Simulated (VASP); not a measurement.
# Ni3GeC in VASP: notebook

The runs below take Ni3GeC through single point, with PBEsol.

Program: VASP 6.6.1. These are calculated values, not measurements. Logs are shortened: lines on timing, memory, paths and dates and some standing lists are left out, and cuts for length are marked.

## (1) The cell of the first run

It takes space group Pm-3m (No. 221, cubic). The conventional cell has a = 3.809 Å, b = 3.809 Å, c = 3.809 Å, α = 90.00°, β = 90.00°, γ = 90.00°. Within 2.5 Å of Ni (site symmetry 4/mmm) lie 2 C at 1.90 Å. Within 3.6 Å of Ge (site symmetry m-3m) lie 12 Ni at 2.69 Å and 8 C at 3.30 Å. C (site symmetry m-3m) has 6 Ni at 1.90 Å within 2.5 Å.

## (2) Single point, PBEsol, collinear spin, ferromagnetic start

File INCAR:

```
ALGO = Normal ; EDIFF = 1E-6
ENCUT = 520 ; GGA = PS
ISIF = 2 ; ISMEAR = -1
ISPIN = 2 ; LASPH = T
LCHARG = F ; LMAXMIX = 4
LORBIT = 11 ; LREAL = F
LWAVE = F ; MAGMOM = 1.5 1.5 1.5 0 0
NBANDS = 36 ; NELM = 150
PREC = Accurate ; SIGMA = 0.15
```

File KPOINTS:

```
k-points
0
Gamma
  9 9 9
```

File POSCAR:

```
Ni3GeC
1.0
    3.8087100000      0.0000000000      0.0000000000
    0.0000000000      3.8087100000      0.0000000000
    0.0000000000      0.0000000000      3.8087100000
Ni Ge C
3 1 1
Direct
    0.0000000000      0.5000000000      0.5000000000
    0.5000000000      0.5000000000      0.0000000000
    0.5000000000      0.0000000000      0.5000000000
    0.0000000000      0.0000000000      0.0000000000
    0.5000000000      0.5000000000      0.5000000000
```

Potentials or basis: VASP PAW PBE potentials, release 64 (Ni, Ge_d, C).

Started as:

```bash
cat potpaw_PBE.64/Ni/POTCAR potpaw_PBE.64/Ge_d/POTCAR potpaw_PBE.64/C/POTCAR > POTCAR
mpirun -np 1 vasp_std > vasp.out
```

OUTCAR:

```text
EDIFF = 1E-6
   ENCUT = 520
   GGA = PS
   ISIF = 2
   ISMEAR = -1
   ISPIN = 2
   LASPH = T
   LORBIT = 11
   LREAL = F
   NELM = 150
   PREC = Accurate

 ion  position               nearest neighbor table
   1  0.000  0.500  0.500-   5 1.90   5 1.90   4 2.69   2 2.69   2 2.69   4 2.69   3 2.69   4 2.69
                             4 2.69   2 2.69   3 2.69   3 2.69   2 2.69   3 2.69
   2  0.500  0.500  0.000-   5 1.90   5 1.90   4 2.69   1 2.69   1 2.69   3 2.69   3 2.69   3 2.69
                             4 2.69   3 2.69   1 2.69   4 2.69   1 2.69   4 2.69
   3  0.500  0.000  0.500-   5 1.90   5 1.90   4 2.69   1 2.69   2 2.69   4 2.69   1 2.69   2 2.69
                             2 2.69   2 2.69   1 2.69   4 2.69   4 2.69   1 2.69
   4  0.000  0.000  0.000-   1 2.69   2 2.69   3 2.69   1 2.69   3 2.69   1 2.69   2 2.69   1 2.69
                             2 2.69   3 2.69   3 2.69   2 2.69
   5  0.500  0.500  0.500-   1 1.90   2 1.90   3 1.90   2 1.90   3 1.90   1 1.90

  LATTYP: Found a simple cubic cell.
 ALAT       =     3.8087100000

  Lattice vectors:

 A1 = (   3.8087100000,   0.0000000000,   0.0000000000)
 A2 = (   0.0000000000,   3.8087100000,   0.0000000000)
 A3 = (   0.0000000000,   0.0000000000,   3.8087100000)

Analysis of symmetry for initial positions (statically):
=====================================================================
 Subroutine PRICEL returns:
 Original cell was already a primitive cell.

 Routine SETGRP: Setting up the symmetry group for a
 simple cubic supercell.

 Subroutine GETGRP returns: Found 48 space group operations
 (whereof 48 operations were pure point group operations)
 out of a pool of 48 trial point group operations.

The static configuration has the point symmetry O_h .

Analysis of symmetry for dynamics (positions and initial velocities):
=====================================================================
 Subroutine PRICEL returns:
 Original cell was already a primitive cell.

 Routine SETGRP: Setting up the symmetry group for a
 simple cubic supercell.

 Subroutine GETGRP returns: Found 48 space group operations
 (whereof 48 operations were pure point group operations)
 out of a pool of 48 trial point group operations.

The dynamic configuration has the point symmetry O_h .

Analysis of structural, dynamic, and magnetic symmetry:
=====================================================================
 Subroutine PRICEL returns:
 Original cell was already a primitive cell.

 Routine SETGRP: Setting up the symmetry group for a
 simple cubic supercell.

 Subroutine GETGRP returns: Found 48 space group operations
 (whereof 48 operations were pure point group operations)
 out of a pool of 48 trial point group operations.

The overall configuration has the point symmetry O_h .

 Subroutine INISYM returns: Found 48 space group operations
 (whereof 48 operations are pure point group operations),
 and found     1 'primitive' translations

----------------------------------------------------------------------------------------

                                     Primitive cell

  volume of cell :      55.2502

  direct lattice vectors                    reciprocal lattice vectors
     3.808710000  0.000000000  0.000000000     0.262556089  0.000000000  0.000000000
     0.000000000  3.808710000  0.000000000     0.000000000  0.262556089  0.000000000
     0.000000000  0.000000000  3.808710000     0.000000000  0.000000000  0.262556089

  length of vectors
     3.808710000  3.808710000  3.808710000     0.262556089  0.262556089  0.262556089

  position of ions in fractional coordinates (direct lattice)
     0.000000000  0.500000000  0.500000000
     0.500000000  0.500000000  0.000000000
     0.500000000  0.000000000  0.500000000
     0.000000000  0.000000000  0.000000000
     0.500000000  0.500000000  0.500000000

  ion indices of the primitive-cell ions
   primitive index   ion index
                 1           1
                 2           2
                 3           3
                 4           4
                 5           5

----------------------------------------------------------------------------------------

 KPOINTS: k-points
[... 29 lines left out ...]
  0.444444  0.000000  0.000000      6.000000
  0.111111  0.111111  0.000000     12.000000
[... 16 lines left out ...]
  0.333333  0.333333  0.111111     24.000000
  0.444444  0.333333  0.111111     48.000000
 [... further k-points ...]
   k-points           NKPTS =     35   k-points in BZ     NKDIM =     35   number of bands    NBANDS=     36
   number of dos      NEDOS =    301   number of ions     NIONS =      5
   total plane-waves  NPLWV =  21952
   dimension x,y,z NGX =    28 NGY =   28 NGZ =   28
   dimension x,y,z NGXF=    56 NGYF=   56 NGZF=   56
   ions per type =               3   1   1
   NGX,Y,Z   is equivalent  to a cutoff of  12.22, 12.22, 12.22 a.u.
   NGXF,Y,Z  is equivalent  to a cutoff of  24.44, 24.44, 24.44 a.u.
 SYSTEM =  unknown system
   PREC   = accura    normal or accurate (medium, high low for compatibility)
   ISTART =      0    job   : 0-new  1-cont  2-samecut
   ICHARG =      2    charge: 1-file 2-atom 10-const
   ISPIN  =      2    spin polarized calculation?
   LNONCOLLINEAR =      F non collinear calculations
   LSORBIT =      F    spin-orbit coupling
   LASPH  =      T    aspherical Exc in radial PAW
   ENCUT  =  520.0 eV  38.22 Ry    6.18 a.u.   7.08  7.08  7.08*2*pi/ulx,y,z
   NELM   =    150;   NELMIN=  2; NELMDL= -5     # of ELM steps
   EDIFF  = 0.1E-05   stopping-criterion for ELM
   LREAL  =      F    real-space projection
   EDIFFG = 0.1E-04   stopping-criterion for IOM
   NSW    =      0    number of steps for IOM
   IBRION =     -1    ionic relax: 0-MD 1-quasi-New 2-CG
   NFREE  =      0    steps in history (QN), initial steepest desc. (CG)
   ISIF   =      2    stress and relaxation
   ISYM   =      2    0-nonsym 1-usesym 2-fastsym
   POTIM  = 0.5000    time-step for ionic-motion
   TEBEG  =    0.0;   TEEND  =   0.0 temperature during run
   PSTRESS=    0.0 pullay stress
   NELECT =      48.0000    total number of electrons
   NUPDOWN=      -1.0000    fix difference up-down
   EMIN   =  10.00;   EMAX   =-10.00  energy-range for DOS
   EFERMI =   0.00;   METHOD = LEGACY
   ISMEAR =    -1;   SIGMA  =   0.15  broadening in eV -4-tet -1-fermi 0-gaus
   EFERMI_NEDOS =   21; number of points for ismear=-14 and -15
   IALGO  =     38    algorithm
   IMIX   =      4    mixing-type and parameters
     AMIX     =   0.40;   BMIX     =  1.00
     AMIX_MAG =   1.60;   BMIX_MAG =  1.00
  volume/ion in A,a.u.               =      11.05        74.57
  Fermi-wavevector in a.u.,A,eV,Ry     =   1.562107  2.951953 33.200625  2.440177
  Thomas-Fermi vector in A             =   2.665074
   LORBIT       =     11    0 simple, 1 ext, 2 COOP (PROOUT), +10 PAW based schemes
   GGA     = PS    functional components
   LHFCALC =     F    Hartree Fock is set to
   AEXX    =    0.0000 exact exchange contribution
   IVDW    =     0    specifies the selected vdW correction
   LEPSILON=     F    determine dielectric tensor
   LRPA    =     F    only Hartree local field effects (RPA)
 spin polarized calculation
  energy-cutoff  :      520.00
  volume of cell :       55.25
 maximum number of plane-waves:      1503
   NGX = 15   NGY = 15   NGZ = 15

 number of electron      48.0000048 magnetization      -0.0010761

 number of electron      48.0000048 magnetization       0.0026286

 Free energy of the ion-electron system (eV)
  ---------------------------------------------------
  ext. energy  EPLUGINS =         0.00000000
  ---------------------------------------------------
  free energy    TOTEN  =       -32.94359887 eV

  energy without entropy =      -32.66534007  energy(sigma->0) =      -32.80446947

 E-fermi :   9.1003     XC(G=0): -12.9768

 val. band max:        9.0998357376   @ k =   0.4444   0.2222   0.2222
 cond. band min:       9.1150373255   @ k =   0.2222   0.1111   0.1111
 fundamental gap:      0.0152015879
 Fermi energy:         9.1002572898

 spin component 1

 k-point     1 :       0.0000    0.0000    0.0000
  band No.  band energies     occupation
      1     -15.6813      1.00000
      2     -15.6813      1.00000
      3     -15.6780      1.00000
      4     -15.6780      1.00000
      5     -15.6780      1.00000
      6      -4.9839      1.00000
[... 925 lines left out ...]
     35      21.5201      0.00000
     36      23.1034      0.00000

 [... further k-points ...]

 spin component 2

 k-point     1 :       0.0000    0.0000    0.0000
  band No.  band energies     occupation
      1     -15.6812      1.00000
      2     -15.6812      1.00000
      3     -15.6780      1.00000
      4     -15.6780      1.00000
      5     -15.6780      1.00000
      6      -4.9837      1.00000
[... 925 lines left out ...]
     35      21.5203      0.00000
     36      23.1036      0.00000

 [... further k-points ...]

------------------------ aborting loop because EDIFF is reached ----------------------------------------

  FORCE on cell =-STRESS in cart. coord.  units (eV):
  Direction    XX          YY          ZZ          XY          YZ          ZX
  --------------------------------------------------------------------------------------
  -------------------------------------------------------------------------------------
  Total       -2.0506797     -2.0506797     -2.0506797      0.0000000     -0.0000000      0.0000000
  in kB      -59.4668176    -59.4668176    -59.4668176      0.0000000     -0.0000000      0.0000000
  external PRESSURE =     -59.4668176 kB  Pullay stress =       0.0000000 kB

 VOLUME and BASIS-vectors are now :
 -----------------------------------------------------------------------------
  energy-cutoff  :      520.00
  volume of cell :       55.25
      direct lattice vectors                 reciprocal lattice vectors
     3.808710000  0.000000000  0.000000000     0.262556089  0.000000000  0.000000000
     0.000000000  3.808710000  0.000000000     0.000000000  0.262556089  0.000000000
     0.000000000  0.000000000  3.808710000     0.000000000  0.000000000  0.262556089

 POSITION                                       TOTAL-FORCE (eV/Angst)
 -----------------------------------------------------------------------------------
      0.00000      1.90436      1.90436         0.000000      0.000000      0.000000
      1.90436      1.90436      0.00000         0.000000      0.000000      0.000000
      1.90436      0.00000      1.90436         0.000000      0.000000      0.000000
      0.00000      0.00000      0.00000         0.000000      0.000000      0.000000
      1.90436      1.90436      1.90436         0.000000      0.000000      0.000000
 -----------------------------------------------------------------------------------
    total drift:                                0.000000      0.000000      0.000000

  FREE ENERGIE OF THE ION-ELECTRON SYSTEM (eV)
  ---------------------------------------------------
  free  energy   TOTEN  =       -32.9435988655 eV

  energy  without entropy=      -32.6653400666  energy(sigma->0) =      -32.80446947

 total charge

# of ion       s       p       d       tot
------------------------------------------
    1        0.444   0.575   8.468   9.487
    2        0.444   0.575   8.468   9.487
    3        0.444   0.575   8.468   9.487
    4        1.158   1.021  10.051  12.229
    5        0.871   1.525   0.000   2.396
--------------------------------------------------
tot          3.361   4.270  35.456  43.088

 magnetization (x)

# of ion       s       p       d       tot
------------------------------------------
    1        0.000   0.000   0.000   0.000
    2        0.000   0.000   0.000   0.000
    3        0.000   0.000   0.000   0.000
    4        0.000  -0.000  -0.000   0.000
    5        0.000   0.000   0.000   0.000
--------------------------------------------------
tot          0.000   0.000   0.001   0.001
```

Run time: 2.9 min. Hardware: 1 thread of Intel Xeon (Emerald Rapids), shared host; peak memory 0.24 GiB.

What came out:

```
Free energy                                           : -32.9436 eV
Pressure                                              : -5.9 GPa
Band gap on the k mesh                                : zero (filled and empty bands overlap)
Net moment                                            : 0.00 μB per cell
Valence electrons inside the program's atomic spheres : Ni 9.49; Ge 12.23; C 2.40
```

Caveat: the cell stands under tension; the moments typed at the start vanished in this run; the PAW data sets were made with another functional, which shifts forces and pressure a little.

(Part 1 of 2 ends here.)

The gap in the log of VASP goes by the Fermi energy; the results here count the filled bands.